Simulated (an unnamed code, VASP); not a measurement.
Cr in VASP and in the unnamed code

POSCAR

```
Cr
1.0
    2.8839000000      0.0000000000      0.0000000000
    0.0000000000      2.8839000000      0.0000000000
    0.0000000000      0.0000000000      2.8839000000
Cr
2
Direct
    0.0000000000      0.0000000000      0.0000000000
    0.5000000000      0.5000000000      0.5000000000
```

File INCAR.step1:

```
  PREC = Accurate
  ENCUT = 520
  ISMEAR = 0
  SIGMA = 0.05
  LREAL = False
  LASPH = True
  NELM = 150
  ISPIN = 2
  MAGMOM = 2.75 -2.75
  LMAXMIX = 4
  NBANDS = 23
  GGA = PE
  ALGO = Normal
  EDIFF = 1E-4
  LWAVE = True
  LCHARG = False
```

The input INCAR.step2:

```
  PREC = Accurate
  ENCUT = 520
  EDIFF = 1E-8
  ISMEAR = 0
  SIGMA = 0.05
  LREAL = False
  LASPH = True
  NELM = 150
  ALGO = Normal
  ISIF = 2
  LWAVE = False
  LCHARG = False
  ISPIN = 2
  MAGMOM = 2.75 -2.75
  LORBIT = 11
  LMAXMIX = 4
  METAGGA = R2SCAN
  LMIXTAU = True
  LEFG = True
  NBANDS = 23
  ISTART = 1
```

Contents of KPOINTS:

```
Automatic mesh
0
Gamma
  16 16 16
```

Input for the unnamed code:

```yaml
crystal:
  lattice:
    - [2.8839, 0.0, 0.0]
    - [0.0, 2.8839, 0.0]
    - [0.0, 0.0, 2.8839]
  atoms:
    - { symbol: Cr, position: [0.0, 0.0, 0.0], spin: 2.75 }
    - { symbol: Cr, position: [0.5, 0.5, 0.5], spin: -2.75 }
basis:
  ecutwfc: 500
  ecutrho_ratio: 4
kpoints:
  mp_grid: { grid: [16, 16, 16] }
hamiltonian:
  xc: r2scan
scf:
  occupations: { method: gaussian, width: 0.05 }
output:
  forces: true
  stress: true
  eigenvalues: true
  populations: true
  efg: { contact_densities: true, quadrupole_moments_barn: { Cr: -0.15 } }
magnetization:
  spin_polarized: true
```

Alike in both runs: task electric field gradients; functional r2SCAN; k mesh 16 × 16 × 16; occupations gaussian, width 0.05 eV; collinear spin.

|  | VASP | unnamed code |
| --- | --- | --- |
| version | VASP 6.6.1 | unnamed code |
| potentials or method | VASP PAW PBE potentials, release 64 (Cr_pv) | scalar-relativistic, plane waves, PAW |
| plane-wave cutoff (eV) | 520 | 500 |
| valence electrons in the cell | 24 | 28 |

The unnamed code gave:

- gap on the k mesh at the Fermi level (eV): none
- pressure (GPa): 10.4
- net moment per atom (μB): 0.00
- size of the moment on the site where the two differ most (μB): 2.17

Problem. Estimate VASP's values.

Solution. gap on the k mesh at the Fermi level (eV): none; pressure (GPa): 11.0; net moment per atom (μB): 0.00; size of the moment on the site where the two differ most (μB): 2.34.

VASP's potentials were made for PBE, not for r2SCAN. Site moments also hang on the region over which each program counts them. A gap of «none» marks a metal or a gap that the smearing closes. The functional is the same, so the differences come from potentials, cutoffs and numerics. VASP's potentials hold 24 valence electrons a cell and the unnamed code's 28, so a difference there can come from the potentials and not from the codes. The unnamed code's warnings: stability check not made.

Time and hardware:

- unnamed code: 44 s of wall time on 1 thread of an Arm Neoverse N1, started by `dft run input.yaml --threads 1 --pin off --max-ram 2560MiB --backend cpu --events-out ev --progress --plain --runs-dir out`.

Each time is that of a single run on a shared host, so it is rough. A time includes anything else that the run computed. The unnamed code was a development build.
